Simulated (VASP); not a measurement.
# V (P6_3/mmc) in VASP: further runs

V is run at these levels: BLYP; tasks: single point.

Program: VASP 6.6.1. These are calculated values, not measurements. Logs are shortened: lines on timing, memory, paths and dates and some standing lists are left out, and cuts for length are marked.

### Step 1. The cell of the first run

It takes space group P6_3/mmc (No. 194, hexagonal). The conventional cell has a = 2.732 Å, b = 2.732 Å, c = 9.897 Å, α = 90.00°, β = 90.00°, γ = 120.00°. Within 3.6 Å of V (site symmetry -3m) lie 12 V at 2.73 to 2.93 Å. Within 3.6 Å of V (site symmetry -6m2) lie 12 V at 2.73 to 2.93 Å.

This isn't the form of V at room conditions, which is bcc.

### Step 2. Single point, BLYP (15.99 Å³/atom)

Contents of INCAR:

```
AGGAC = 1.0
AGGAX = 1.0
ALDAC = 0.0
ALDAX = 1.0
ALGO = Normal
EDIFF = 1E-6
ENCUT = 520
GGA = B5
ISIF = 2
ISMEAR = -1
LASPH = True
LCHARG = False
LREAL = False
LWAVE = False
NBANDS = 34
NELM = 60
PREC = Accurate
SIGMA = 0.1
```

Contents of KPOINTS:

```
k-points
0
Gamma
  15 15 4
```

Contents of POSCAR:

```
V
1.0
    2.7320096714      0.0000000000      0.0000000000
   -1.3660048357      2.3659897788      0.0000000000
    0.0000000000      0.0000000000      9.8966687554
V
4
Direct
    0.0000000000      1.0000000000      0.0000000000
    0.0000000000      1.0000000000      0.5000000000
    0.3333333333      0.6666666667      0.2500000000
    0.6666666667      0.3333333333      0.7500000000
```

Potentials or basis: VASP PAW PBE potentials, release 64 (V_sv).

Launch:

```
$ cat potpaw_PBE.64/V_sv/POTCAR > POTCAR
$ mpirun -np 1 vasp_std > vasp.out
```

OUTCAR:

```text
EDIFF = 1E-6
   ENCUT = 520
   GGA = B5
   ISIF = 2
   ISMEAR = -1
   LASPH = True
   LREAL = False
   NELM = 60
   PREC = Accurate

 ion  position               nearest neighbor table
   1  0.000  0.000  0.000-
   2  0.000  0.000  0.500-
   3  0.333  0.667  0.250-
   4  0.667  0.333  0.750-

  LATTYP: Found a hexagonal cell.
 ALAT       =     2.7320096714
 C/A-ratio  =     3.6224867207

  Lattice vectors:

 A1 = (   2.7320096714,   0.0000000000,   0.0000000000)
 A2 = (  -1.3660048357,   2.3659897788,   0.0000000000)
 A3 = (   0.0000000000,   0.0000000000,   9.8966687554)

Analysis of symmetry for initial positions (statically):
=====================================================================
 Subroutine PRICEL returns:
 Original cell was already a primitive cell.

 Routine SETGRP: Setting up the symmetry group for a
 hexagonal supercell.

 Subroutine GETGRP returns: Found 24 space group operations
 (whereof 12 operations were pure point group operations)
 out of a pool of 24 trial point group operations.

The static configuration has the point symmetry D_3d.
 The point group associated with its full space group is D_6h.

Analysis of symmetry for dynamics (positions and initial velocities):
=====================================================================
 Subroutine PRICEL returns:
 Original cell was already a primitive cell.

 Routine SETGRP: Setting up the symmetry group for a
 hexagonal supercell.

 Subroutine GETGRP returns: Found 24 space group operations
 (whereof 12 operations were pure point group operations)
 out of a pool of 24 trial point group operations.

The dynamic configuration has the point symmetry D_3d.
 The point group associated with its full space group is D_6h.

 Subroutine INISYM returns: Found 24 space group operations
 (whereof 12 operations are pure point group operations),
 and found     1 'primitive' translations

----------------------------------------------------------------------------------------

                                     Primitive cell

  volume of cell :      63.9711

  direct lattice vectors                    reciprocal lattice vectors
[... 83 lines left out ...]
   ISTART =      0    job   : 0-new  1-cont  2-samecut
   ICHARG =      2    charge: 1-file 2-atom 10-const
   ISPIN  =      1    spin polarized calculation?
   LNONCOLLINEAR =      F non collinear calculations
   LSORBIT =      F    spin-orbit coupling
   LASPH  =      T    aspherical Exc in radial PAW
   ENCUT  =  520.0 eV  38.22 Ry    6.18 a.u.   5.08  5.08 18.40*2*pi/ulx,y,z
   NELM   =     60;   NELMIN=  2; NELMDL= -5     # of ELM steps
   EDIFF  = 0.1E-05   stopping-criterion for ELM
   LREAL  =      F    real-space projection
   EDIFFG = 0.1E-04   stopping-criterion for IOM
   NSW    =      0    number of steps for IOM
   IBRION =     -1    ionic relax: 0-MD 1-quasi-New 2-CG
   NFREE  =      0    steps in history (QN), initial steepest desc. (CG)
   ISIF   =      2    stress and relaxation
   ISYM   =      2    0-nonsym 1-usesym 2-fastsym
   POTIM  = 0.5000    time-step for ionic-motion
   TEBEG  =    0.0;   TEEND  =   0.0 temperature during run
   PSTRESS=    0.0 pullay stress
   NELECT =      52.0000    total number of electrons
   NUPDOWN=      -1.0000    fix difference up-down
   EMIN   =  10.00;   EMAX   =-10.00  energy-range for DOS
   EFERMI =   0.00;   METHOD = LEGACY
   ISMEAR =    -1;   SIGMA  =   0.10  broadening in eV -4-tet -1-fermi 0-gaus
   EFERMI_NEDOS =   21; number of points for ismear=-14 and -15
   IALGO  =     38    algorithm
   IMIX   =      4    mixing-type and parameters
     AMIX     =   0.40;   BMIX     =  1.00
     AMIX_MAG =   1.60;   BMIX_MAG =  1.00
  volume/ion in A,a.u.               =      15.99       107.92
  Fermi-wavevector in a.u.,A,eV,Ry     =   1.527852  2.887221 31.760504  2.334331
  Thomas-Fermi vector in A             =   2.635691
   LORBIT       =      0    0 simple, 1 ext, 2 COOP (PROOUT), +10 PAW based schemes
   GGA     = B5    functional components
   LHFCALC =     F    Hartree Fock is set to
   AEXX    =    0.0000 exact exchange contribution
   IVDW    =     0    specifies the selected vdW correction
   LEPSILON=     F    determine dielectric tensor
   LRPA    =     F    only Hartree local field effects (RPA)
 non-spin polarized calculation
  energy-cutoff  :      520.00
  volume of cell :       63.97
 maximum number of plane-waves:      1749
   NGX = 11   NGY = 11   NGZ = 37

 number of electron      52.0000011 magnetization

 Free energy of the ion-electron system (eV)
  ---------------------------------------------------
  ext. energy  EPLUGINS =         0.00000000
  ---------------------------------------------------
  free energy    TOTEN  =       -30.29836039 eV

  energy without entropy =      -30.03422737  energy(sigma->0) =      -30.16629388

 E-fermi :   8.4420     XC(G=0): -11.4459

 val. band max:        8.4365821916   @ k =   0.4000   0.1333   0.2500
 cond. band min:       8.4460160732   @ k =   0.3333   0.2000   0.5000
 fundamental gap:      0.0094338816
 Fermi energy:         8.4420281542

 k-point     1 :       0.0000    0.0000    0.0000
  band No.  band energies     occupation
      1     -55.4166      2.00000
      2     -55.3972      2.00000
      3     -55.3709      2.00000
      4     -55.3513      2.00000
      5     -29.5927      2.00000
      6     -29.4045      2.00000
[... 877 lines left out ...]
     33      10.4637      0.00000
     34      10.6314      0.00000

 [... further k-points ...]

------------------------ aborting loop because EDIFF is reached ----------------------------------------

  FORCE on cell =-STRESS in cart. coord.  units (eV):
  Direction    XX          YY          ZZ          XY          YZ          ZX
  --------------------------------------------------------------------------------------
  -------------------------------------------------------------------------------------
  Total       -5.7213241     -5.7213241     -5.4456064     -0.0000000     -0.0000000      0.0000000
  in kB     -143.2923483   -143.2923483   -136.3869141     -0.0000000     -0.0000000      0.0000000
  external PRESSURE =    -140.9905369 kB  Pullay stress =       0.0000000 kB

 VOLUME and BASIS-vectors are now :
 -----------------------------------------------------------------------------
  energy-cutoff  :      520.00
  volume of cell :       63.97
      direct lattice vectors                 reciprocal lattice vectors
     2.732009671  0.000000000  0.000000000     0.366030915  0.211328047  0.000000000
    -1.366004836  2.365989779  0.000000000     0.000000000  0.422656095  0.000000000
     0.000000000  0.000000000  9.896668755     0.000000000  0.000000000  0.101044101

 POSITION                                       TOTAL-FORCE (eV/Angst)
 -----------------------------------------------------------------------------------
      0.00000      0.00000      0.00000         0.000000      0.000000      0.000000
      0.00000      0.00000      4.94833         0.000000      0.000000      0.000000
     -0.00000      1.57733      2.47417        -0.000000      0.000000      0.000000
      1.36600      0.78866      7.42250         0.000000     -0.000000      0.000000
 -----------------------------------------------------------------------------------
    total drift:                                0.000000     -0.000000      0.000000

  FREE ENERGIE OF THE ION-ELECTRON SYSTEM (eV)
  ---------------------------------------------------
  free  energy   TOTEN  =       -30.2983603935 eV

  energy  without entropy=      -30.0342273703  energy(sigma->0) =      -30.16629388
```

OSZICAR:

```text
N       E                     dE             d eps       ncg     rms          rms(c)
DAV:   1     0.755850419257E+03    0.75585E+03   -0.30420E+04  5516   0.174E+03
DAV:   2    -0.970833744316E+00   -0.75682E+03   -0.74456E+03  5508   0.592E+02
DAV:   3    -0.346290288033E+02   -0.33658E+02   -0.32362E+02  7366   0.138E+02
DAV:   4    -0.353500053269E+02   -0.72098E+00   -0.71424E+00  6466   0.194E+01
DAV:   5    -0.353682234274E+02   -0.18218E-01   -0.18161E-01  7154   0.286E+00    0.278E+01
DAV:   6    -0.303708976151E+02    0.49973E+01   -0.30735E+01  5964   0.407E+01    0.288E+00
DAV:   7    -0.305340473604E+02   -0.16315E+00   -0.17052E+00  7458   0.965E+00    0.540E+00
DAV:   8    -0.303292445412E+02    0.20480E+00   -0.14943E+00  7356   0.615E+00    0.187E+00
DAV:   9    -0.302988591610E+02    0.30385E-01   -0.10226E-01  7446   0.270E+00    0.339E-01
DAV:  10    -0.302982997034E+02    0.55946E-03   -0.10943E-02  6236   0.794E-01    0.137E-01
DAV:  11    -0.302983480021E+02   -0.48299E-04   -0.49489E-04  7156   0.179E-01    0.425E-02
DAV:  12    -0.302983624727E+02   -0.14471E-04   -0.69214E-05  7442   0.494E-02    0.147E-02
DAV:  13    -0.302983600832E+02    0.23895E-05   -0.11599E-05  6556   0.312E-02    0.215E-03
DAV:  14    -0.302983603935E+02   -0.31034E-06   -0.45345E-07  3360   0.680E-03
   1 F= -.30298360E+02 E0= -.30166294E+02  d E =-.264133E+00
```

stdout:

```text
POSCAR found type information on POSCAR V
 POSCAR found :  1 types and       4 ions
 scaLAPACK will be used
 -----------------------------------------------------------------------------
|                                                                             |
|                                                                             |
|     You enforced a specific xc type in the INCAR file but a different       |
|     I HOPE YOU KNOW WHAT YOU ARE DOING!                                     |
|                                                                             |
 -----------------------------------------------------------------------------

 LDA part: xc-table for (Slater(with rela. corr.)+VWN5), standard interpolation
 POSCAR, INCAR and KPOINTS ok, starting setup
 FFT: planning ... GRIDC
 FFT: planning ... GRID_SOFT
 FFT: planning ... GRID
 WAVECAR not read
 entering main loop
```

Run time: 3.4 min. Hardware: 1 thread of Intel Xeon Platinum 8488C (Sapphire Rapids), shared host; peak memory 0.25 GiB.

Results:

- Free energy: -30.2984 eV
- Pressure: -14.1 GPa
- Band gap on the k mesh: zero (bands 26 and 27 overlap by 0.89 eV)

Caveat: the cell stands under tension; the PAW data sets were made with another functional, which shifts forces and pressure a little.

### Step 3. Single point, BLYP

This run uses another cell than the first one, of 14.28 Å³/atom.

Contents of INCAR:

```
  AGGAC = 1.0
  AGGAX = 1.0
  ALDAC = 0.0
  ALDAX = 1.0
  ALGO = Normal
  EDIFF = 1E-6
  ENCUT = 520
  GGA = B5
  ISIF = 2
  ISMEAR = -1
  LASPH = T
  LCHARG = T
  LELF = T
  LREAL = F
  LVHAR = T
  LWAVE = F
  NBANDS = 34
  NELM = 80
  PREC = Accurate
  SIGMA = 0.1
```

Contents of KPOINTS:

```
k-points
0
Gamma
  18 18 5
```

Contents of POSCAR:

```
V
1.0
    2.6307296819      0.0000000000      0.0000000000
   -1.3153648410      2.2782787350      0.0000000000
    0.0000000000      0.0000000000      9.5297833385
V
4
Direct
    0.0000000000      1.0000000000      0.0000000000
    0.0000000000      1.0000000000      0.5000000000
    0.3333333333      0.6666666667      0.2500000000
    0.6666666667      0.3333333333      0.7500000000
```

Potentials or basis: VASP PAW PBE potentials, release 64 (V_sv).

Launch:

```
$ cat potpaw_PBE.64/V_sv/POTCAR > POTCAR
$ mpirun -np 1 vasp_std > vasp.out
```

Run time: 3.7 min. Hardware: 1 thread of Intel Xeon Platinum 8488C (Sapphire Rapids), shared host; peak memory 0.27 GiB.

It converged, with:

```yaml
Free_energy: -30.6203 eV
Pressure: 0.3 GPa
Band_gap_on_the_k_mesh: zero (bands 26 and 27 overlap by 1.07 eV)
```

Levels at points of the mesh, in eV from the Fermi level:
```csv
k point,band 23,band 24,band 25,band 26,band 27,band 28,band 29,band 30
"(0.00, 0.00, 0.00)",-0.59,0.02,0.25,0.25,0.31,0.31,0.46,0.46
"(0.50, 0.00, 0.00)",-1.68,-0.82,-0.12,0.22,0.59,1.57,1.59,1.96
```

Caveat: the PAW data sets were made with another functional, which shifts forces and pressure a little.
